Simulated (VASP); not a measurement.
# LiSn2 in VASP: notebook, part 2 of 2

VASP 6.6.1. The steps go on from the part before.

## 3. Single point, PBE

Contents of INCAR:

```
ALGO = Fast ; EDIFF = 1E-6
ENCUT = 520 ; GGA = PE
ISIF = 2 ; ISMEAR = 0
LASPH = True ; LCHARG = False
LREAL = False ; LWAVE = False
NBANDS = 40 ; NELM = 60
PREC = Accurate ; SIGMA = 0.2
```

Contents of KPOINTS:

```
k-points
0
Gamma
  6 6 4
```

Contents of POSCAR:

```
LiSn2
1.0
    5.2266968714      0.0046879901     -0.0167723537
   -2.6094039693      4.5508213962      0.0095581961
   -0.0199529448      0.0015904343      6.2735133372
Li Sn
2 4
Direct
   -0.0020146657     -0.0024901061      0.2504528989
    0.0014530656      0.0027955012      0.7503847681
    0.3331122139      0.6664343374      0.0025044693
    0.3344937298      0.6688573392      0.5025182282
    0.6671446854      0.3334959323      0.4971199890
    0.6658109709      0.3309069960      0.9970196464
```

Potentials or basis: VASP PAW PBE potentials, release 64 (Li_sv, Sn_d).

Command:

```
$ cat potpaw_PBE.64/Li_sv/POTCAR potpaw_PBE.64/Sn_d/POTCAR > POTCAR
$ mpirun -np 1 vasp_std > vasp.out
```

OUTCAR:

```text
EDIFF = 1E-6
   ENCUT = 520
   GGA = PE
   ISIF = 2
   ISMEAR = 0
   LASPH = True
   LREAL = False
   NELM = 60
   PREC = Accurate

 ion  position               nearest neighbor table
   1  0.998  0.998  0.250-
   2  0.001  0.003  0.750-
   3  0.333  0.666  0.003-   6 3.03   6 3.03   6 3.03   4 3.14   4 3.14
   4  0.334  0.669  0.503-   5 3.03   5 3.03   5 3.03   3 3.14   3 3.14
   5  0.667  0.333  0.497-   4 3.03   4 3.03   4 3.03   6 3.14   6 3.14
   6  0.666  0.331  0.997-   3 3.03   3 3.03   3 3.03   5 3.14   5 3.14

  LATTYP: Found a triclinic cell.
 ALAT       =     5.2267258848
 B/A-ratio  =     1.0036609806
 C/A-ratio  =     1.2002820518
 COS(alpha) =     0.0036240055
 COS(beta)  =     0.0063891880
 COS(gamma) =     0.4966464970

  Lattice vectors:

 A1 = (   5.2266968714,   0.0046879901,  -0.0167723537)
 A2 = (   2.6094039693,  -4.5508213962,  -0.0095581961)
 A3 = (   0.0199529448,  -0.0015904343,  -6.2735133372)

Analysis of symmetry for initial positions (statically):
=====================================================================
 Subroutine PRICEL returns:
 Original cell was already a primitive cell.

 Routine SETGRP: Setting up the symmetry group for a
 triclinic supercell.

 Subroutine GETGRP returns: Found  1 space group operations
 (whereof  1 operations were pure point group operations)
 out of a pool of  2 trial point group operations.

The static configuration has the point symmetry C_1 .

Analysis of symmetry for dynamics (positions and initial velocities):
=====================================================================
 Subroutine PRICEL returns:
 Original cell was already a primitive cell.

 Routine SETGRP: Setting up the symmetry group for a
 triclinic supercell.

 Subroutine GETGRP returns: Found  1 space group operations
 (whereof  1 operations were pure point group operations)
 out of a pool of  2 trial point group operations.

The dynamic configuration has the point symmetry C_1 .

 Subroutine INISYM returns: Found  1 space group operations
 (whereof  1 operations are pure point group operations),
 and found     1 'primitive' translations

----------------------------------------------------------------------------------------

                                     Primitive cell

  volume of cell :     149.2955

  direct lattice vectors                    reciprocal lattice vectors
     5.226696871  0.004687990 -0.016772354     0.191228941  0.109647900  0.000580407
    -2.609403969  4.550821396  0.009558196    -0.000197172  0.219627612 -0.000056306
    -0.019952945  0.001590434  6.273513337     0.000511555 -0.000041474  0.159401952

  length of vectors
     5.226725885  5.245860827  6.273545269     0.220434813  0.219627708  0.159402778

  position of ions in fractional coordinates (direct lattice)
     0.997985334  0.997509894  0.250452899
     0.001453066  0.002795501  0.750384768
     0.333112214  0.666434337  0.002504469
     0.334493730  0.668857339  0.502518228
     0.667144685  0.333495932  0.497119989
     0.665810971  0.330906996  0.997019646

  ion indices of the primitive-cell ions
[... 24 lines left out ...]
     0.036739135  0.036604618  0.039850695

  Shift w.r.t. Gamma in fractional coordinates (k-lattice)
     0.000000000  0.000000000  0.000000000

 Subroutine IBZKPT returns following result:
 ===========================================

 Found     76 irreducible k-points:

 Following reciprocal coordinates:
            Coordinates               Weight
  0.000000  0.000000  0.000000      1.000000
  0.166667  0.000000  0.000000      2.000000
  0.333333 -0.000000  0.000000      2.000000
  0.500000  0.000000  0.000000      1.000000
 -0.000000  0.166667  0.000000      2.000000
  0.166667  0.166667  0.000000      2.000000
[... 16 lines left out ...]
  0.333333 -0.000000  0.250000      2.000000
  0.500000  0.000000  0.250000      2.000000
 [... further k-points ...]
   k-points           NKPTS =     76   k-points in BZ     NKDIM =     76   number of bands    NBANDS=     40
   number of dos      NEDOS =    301   number of ions     NIONS =      6
   total plane-waves  NPLWV =  76800
   dimension x,y,z NGX =    40 NGY =   40 NGZ =   48
   dimension x,y,z NGXF=    80 NGYF=   80 NGZF=   96
   ions per type =               2   4
   NGX,Y,Z   is equivalent  to a cutoff of  12.72, 12.68, 12.72 a.u.
   NGXF,Y,Z  is equivalent  to a cutoff of  25.45, 25.35, 25.44 a.u.
 SYSTEM =  unknown system
   PREC   = accura    normal or accurate (medium, high low for compatibility)
   ISTART =      0    job   : 0-new  1-cont  2-samecut
   ICHARG =      2    charge: 1-file 2-atom 10-const
   ISPIN  =      1    spin polarized calculation?
   LNONCOLLINEAR =      F non collinear calculations
   LSORBIT =      F    spin-orbit coupling
   LASPH  =      T    aspherical Exc in radial PAW
   ENCUT  =  520.0 eV  38.22 Ry    6.18 a.u.   9.72  9.75 11.66*2*pi/ulx,y,z
   NELM   =     60;   NELMIN=  2; NELMDL= -5     # of ELM steps
   EDIFF  = 0.1E-05   stopping-criterion for ELM
   LREAL  =      F    real-space projection
   EDIFFG = 0.1E-04   stopping-criterion for IOM
   NSW    =      0    number of steps for IOM
   IBRION =     -1    ionic relax: 0-MD 1-quasi-New 2-CG
   NFREE  =      0    steps in history (QN), initial steepest desc. (CG)
   ISIF   =      2    stress and relaxation
   ISYM   =      2    0-nonsym 1-usesym 2-fastsym
   POTIM  = 0.5000    time-step for ionic-motion
   TEBEG  =    0.0;   TEEND  =   0.0 temperature during run
   PSTRESS=    0.0 pullay stress
   NELECT =      62.0000    total number of electrons
   NUPDOWN=      -1.0000    fix difference up-down
   EMIN   =  10.00;   EMAX   =-10.00  energy-range for DOS
   EFERMI =   0.00;   METHOD = LEGACY
   ISMEAR =     0;   SIGMA  =   0.20  broadening in eV -4-tet -1-fermi 0-gaus
   EFERMI_NEDOS =   21; number of points for ismear=-14 and -15
   IALGO  =     68    algorithm
   IMIX   =      4    mixing-type and parameters
     AMIX     =   0.40;   BMIX     =  1.00
     AMIX_MAG =   1.60;   BMIX_MAG =  1.00
  volume/ion in A,a.u.               =      24.88       167.92
  Fermi-wavevector in a.u.,A,eV,Ry     =   1.221396  2.308104 20.297281  1.491808
  Thomas-Fermi vector in A             =   2.356580
   LORBIT       =      0    0 simple, 1 ext, 2 COOP (PROOUT), +10 PAW based schemes
   GGA     = PE    functional components
   LHFCALC =     F    Hartree Fock is set to
   AEXX    =    0.0000 exact exchange contribution
   IVDW    =     0    specifies the selected vdW correction
   LEPSILON=     F    determine dielectric tensor
   LRPA    =     F    only Hartree local field effects (RPA)
 non-spin polarized calculation
 RMM-DIIS sequential band-by-band and
 Gauss-broadening in eV      SIGMA  =   0.20
  energy-cutoff  :      520.00
  volume of cell :      149.30
 maximum number of plane-waves:      4036
   NGX = 19   NGY = 19   NGZ = 23

 number of electron      61.9999985 magnetization

 Free energy of the ion-electron system (eV)
  ---------------------------------------------------
  ext. energy  EPLUGINS =         0.00000000
  ---------------------------------------------------
  free energy    TOTEN  =       -20.12672975 eV

  energy without entropy =      -20.07461019  energy(sigma->0) =      -20.10066997

 E-fermi :   6.1294     XC(G=0):  -9.4025

 val. band max:        6.1286580860   @ k =  -0.1667   0.1667   0.0000
 cond. band min:       6.1557043854   @ k =   0.3333  -0.0000   0.2500
 fundamental gap:      0.0270462994
 Fermi energy:         6.1293962313

 k-point     1 :       0.0000    0.0000    0.0000
  band No.  band energies     occupation
      1     -41.2652      2.00000
      2     -41.2609      2.00000
      3     -15.4439      2.00000
      4     -15.3190      2.00000
      5     -15.3175      2.00000
      6     -15.3084      2.00000
[... 1021 lines left out ...]
     39      11.0903      0.00000
     40      11.3458      0.00000

 [... further k-points ...]
[... 5 lines left out ...]
  --------------------------------------------------------------------------------------
  -------------------------------------------------------------------------------------
  Total       -0.0134156     -0.0349019      0.0109611     -0.0113365     -0.0032622      0.0467028
  in kB       -0.1439709     -0.3745529      0.1176297     -0.1216583     -0.0350082      0.5011954
  external PRESSURE =      -0.1336313 kB  Pullay stress =       0.0000000 kB

 VOLUME and BASIS-vectors are now :
 -----------------------------------------------------------------------------
  energy-cutoff  :      520.00
  volume of cell :      149.30
      direct lattice vectors                 reciprocal lattice vectors
     5.226696871  0.004687990 -0.016772354     0.191228941  0.109647900  0.000580407
    -2.609403969  4.550821396  0.009558196    -0.000197172  0.219627612 -0.000056306
    -0.019952945  0.001590434  6.273513337     0.000511555 -0.000041474  0.159401952

 POSITION                                       TOTAL-FORCE (eV/Angst)
 -----------------------------------------------------------------------------------
      2.60826      4.54457      1.56402         0.001538      0.002535     -0.001631
     -0.01467      0.01392      4.70755         0.000458     -0.003264     -0.000960
      0.00203      3.03439      0.01649        -0.000374     -0.001708     -0.000982
     -0.00705      3.04622      3.15334        -0.002406     -0.003872     -0.001763
      2.60682      1.52160      3.11069         0.001320     -0.000728      0.001032
      2.59663      1.51061      6.24681        -0.000535      0.007036      0.004303
 -----------------------------------------------------------------------------------
    total drift:                               -0.000015      0.000038      0.000252

  FREE ENERGIE OF THE ION-ELECTRON SYSTEM (eV)
  ---------------------------------------------------
  free  energy   TOTEN  =       -20.1267297462 eV

  energy  without entropy=      -20.0746101919  energy(sigma->0) =      -20.10066997
```

OSZICAR:

```text
N       E                     dE             d eps       ncg     rms          rms(c)
DAV:   1     0.617772925579E+03    0.61777E+03   -0.30709E+04  6344   0.222E+03
DAV:   2     0.706301272160E+02   -0.54714E+03   -0.53247E+03  6080   0.600E+02
DAV:   3    -0.128688212854E+02   -0.83499E+02   -0.81810E+02  7912   0.193E+02
[... 32 lines left out ...]
RMM:  36    -0.201267257658E+02   -0.13797E-05   -0.15641E-05  6015   0.112E-02    0.316E-03
RMM:  37    -0.201267270491E+02   -0.12833E-05   -0.14613E-05  5865   0.105E-02    0.337E-03
RMM:  38    -0.201267280716E+02   -0.10225E-05   -0.11785E-05  5607   0.987E-03    0.362E-03
RMM:  39    -0.201267290082E+02   -0.93665E-06   -0.10953E-05  5353   0.917E-03    0.382E-03
RMM:  40    -0.201267297462E+02   -0.73795E-06   -0.91072E-06  5182   0.869E-03
   1 F= -.20126730E+02 E0= -.20100670E+02  d E =-.521196E-01
```

stdout:

```text
POSCAR found type information on POSCAR LiSn
 POSCAR found :  2 types and       6 ions
 scaLAPACK will be used
 LDA part: xc-table for (Slater+PW92), standard interpolation
 POSCAR, INCAR and KPOINTS ok, starting setup
 FFT: planning ... GRIDC
 FFT: planning ... GRID_SOFT
 FFT: planning ... GRID
 WAVECAR not read
 entering main loop
WARNING in EDDRMM: call to ZHEGV failed, returncode =   8  4     33
WARNING in EDDRMM: call to ZHEGV failed, returncode =   8  4      5
WARNING in EDDRMM: call to ZHEGV failed, returncode =   8  4     23
WARNING in EDDRMM: call to ZHEGV failed, returncode =   8  4     38
WARNING in EDDRMM: call to ZHEGV failed, returncode =   6  3     35
WARNING in EDDRMM: call to ZHEGV failed, returncode =   6  3     11
WARNING in EDDRMM: call to ZHEGV failed, returncode =   6  3     17
WARNING in EDDRMM: call to ZHEGV failed, returncode =   6  3     23
WARNING in EDDRMM: call to ZHEGV failed, returncode =   6  3     16
WARNING in EDDRMM: call to ZHEGV failed, returncode =   6  3     28
WARNING in EDDRMM: call to ZHEGV failed, returncode =   8  4     34
WARNING in EDDRMM: call to ZHEGV failed, returncode =   8  4     32
WARNING in EDDRMM: call to ZHEGV failed, returncode =   6  3     17
WARNING in EDDRMM: call to ZHEGV failed, returncode =   6  3     28
WARNING in EDDRMM: call to ZHEGV failed, returncode =   6  3     27
WARNING in EDDRMM: call to ZHEGV failed, returncode =   6  3     22
WARNING in EDDRMM: call to ZHEGV failed, returncode =   6  3     23
WARNING in EDDRMM: call to ZHEGV failed, returncode =   8  4     19
WARNING in EDDRMM: call to ZHEGV failed, returncode =   6  3     29
```

Wall time 24 min (1 thread of Intel Xeon Platinum 8259CL at 2.50GHz (Skylake/Cascade Lake), shared host); peak memory 0.48 GiB.

What came out:

- Free energy: -20.1267 eV
- Largest force: 0.008 eV/Å
- Band gap on the k mesh: zero (bands 31 and 32 overlap by 1.56 eV)

Forces on the atoms (eV/Å):
```
Li   0.002  0.003 -0.002
Li   0.000 -0.003 -0.001
Sn   0.000 -0.002 -0.001
Sn  -0.002 -0.004 -0.002
Sn   0.001 -0.001  0.001
Sn  -0.001  0.007  0.004
```

Levels at points of the mesh, in eV from the Fermi level:
```csv
k point,band 28,band 29,band 30,band 31,band 32,band 33,band 34,band 35
"(0.00, 0.00, 0.00)",-2.43,-1.73,-0.39,-0.37,-0.22,-0.19,-0.12,2.05
"(0.50, 0.00, 0.00)",-3.46,-2.33,-2.22,-1.15,-0.02,2.79,3.09,3.11
"(0.00, 0.50, 0.00)",-3.46,-2.28,-2.23,-1.12,0.03,2.81,3.12,3.13
"(0.50, 0.50, 0.00)",-3.46,-2.35,-2.21,-1.16,-0.05,2.77,3.08,3.12
"(0.00, 0.00, 0.50)",-1.59,-1.55,-1.54,-0.56,-0.56,0.57,0.57,0.59
"(0.50, 0.00, 0.50)",-2.72,-1.57,-1.56,0.53,0.53,1.80,1.80,4.07
"(0.00, 0.50, 0.50)",-2.69,-1.51,-1.51,0.53,0.53,1.78,1.78,4.08
"(0.50, 0.50, 0.50)",-2.73,-1.58,-1.58,0.53,0.53,1.80,1.80,4.08
```

Caveat: the cutoff is under 1.25 times the usual one of these potentials, so pressure, stress and relaxed cells hold a basis-set (Pulay) error; spin-orbit coupling is left out, which moves the levels of the heavy elements.

## 4. Single point, r2SCAN

Contents of POSCAR:

```
LiSn2
1.0
    5.2341074103      0.0000000000      0.0000000000
   -2.6170537052      4.5328699834      0.0000000000
    0.0000000000      0.0000000000      3.1432210663
Li Sn
1 2
Direct
    0.0000000000      0.0000000000      0.5000000000
    0.3333333333      0.6666666667      0.0000000000
    0.6666666667      0.3333333333      0.0000000000
```

Contents of INCAR.step1:

```
  PREC = Accurate
  ENCUT = 520
  ISMEAR = 0
  SIGMA = 0.1
  LREAL = False
  LASPH = True
  NELM = 60
  NBANDS = 22
  GGA = PE
  ALGO = Normal
  EDIFF = 1E-4
  LWAVE = True
  LCHARG = False
```

Contents of INCAR.step2:

```
  PREC = Accurate
  ENCUT = 520
  EDIFF = 1E-7
  ISMEAR = 0
  SIGMA = 0.1
  LREAL = False
  LASPH = True
  NELM = 60
  ALGO = Normal
  ISIF = 2
  LWAVE = False
  LCHARG = False
  METAGGA = R2SCAN
  LMIXTAU = True
  NBANDS = 22
  ISTART = 1
```

Contents of KPOINTS:

```
Automatic mesh
0
Gamma
  12 12 14
```

Command:

```
$ cat potpaw_PBE.64/Li_sv/POTCAR potpaw_PBE.64/Sn_d/POTCAR > POTCAR
$ cp INCAR.step1 INCAR
$ mpirun -np 1 vasp_std > vasp.out
$ cp INCAR.step2 INCAR
$ mpirun -np 1 vasp_std > vasp.out
```

Run time: 10 min. Hardware: 1 thread of Intel Xeon Platinum 8259CL at 2.50GHz (Skylake/Cascade Lake), shared host; peak memory 0.34 GiB.

Results (log left out):

- Free energy: -52.2987 eV
- Band gap on the k mesh: zero (an odd number of electrons rules out a gap without spin polarisation)

Levels at points of the mesh, in eV from the Fermi level:
| k point | band 14 | band 15 | band 16 | band 17 | band 18 | band 19 |
| --- | --- | --- | --- | --- | --- | --- |
| (0.00, 0.00, 0.00) | -2.66 | -2.66 | -0.42 | -0.42 | 2.53 | 4.96 |
| (0.50, 0.00, 0.00) | -3.91 | -2.40 | 3.38 | 3.92 | 4.91 | 5.48 |
| (0.00, 0.00, 0.50) | -1.53 | -0.31 | -0.31 | -0.30 | 2.82 | 2.82 |
| (0.50, 0.00, 0.50) | -3.69 | -2.38 | -1.38 | 0.04 | 3.13 | 3.54 |

Caveat: the cutoff is under 1.25 times the usual one of these potentials, so pressure, stress and relaxed cells hold a basis-set (Pulay) error; the PAW data sets were made with another functional, which shifts forces and pressure a little; spin-orbit coupling is left out, which moves the levels of the heavy elements.

## 5. The runs side by side

```tsv
level	cell	k mesh	smearing	gap on the mesh (eV)
PBE	a = 5.234, b = 5.234, c = 3.143 Å, angles 90.0, 90.0, 120.0°, 3 atoms, atomic positions A	12 × 12 × 14	gaussian 0.1 eV	none
PBE	a = 5.227, b = 5.246, c = 6.274 Å, angles 89.8, 90.4, 119.8°, 6 atoms, atomic positions B	6 × 6 × 4	gaussian 0.2 eV	none
r2SCAN	a = 5.234, b = 5.234, c = 3.143 Å, angles 90.0, 90.0, 120.0°, 3 atoms, atomic positions A	12 × 12 × 14	gaussian 0.1 eV	none
```

Alike in all rows: task single point; potentials or basis VASP PAW PBE potentials, release 64 (Li_sv, Sn_d); no spin polarisation; cutoff (eV) 520.

Caveats: the cutoff is under 1.25 times the usual one of these potentials, so pressure, stress and relaxed cells hold a basis-set (Pulay) error; spin-orbit coupling is left out, which moves the levels of the heavy elements; the PAW data sets were made with another functional, which shifts forces and pressure a little (at least some runs).

Absolute energies hang on the potentials; compare differences alone.

The gap in the log of VASP goes by the Fermi energy; the results here count the filled bands.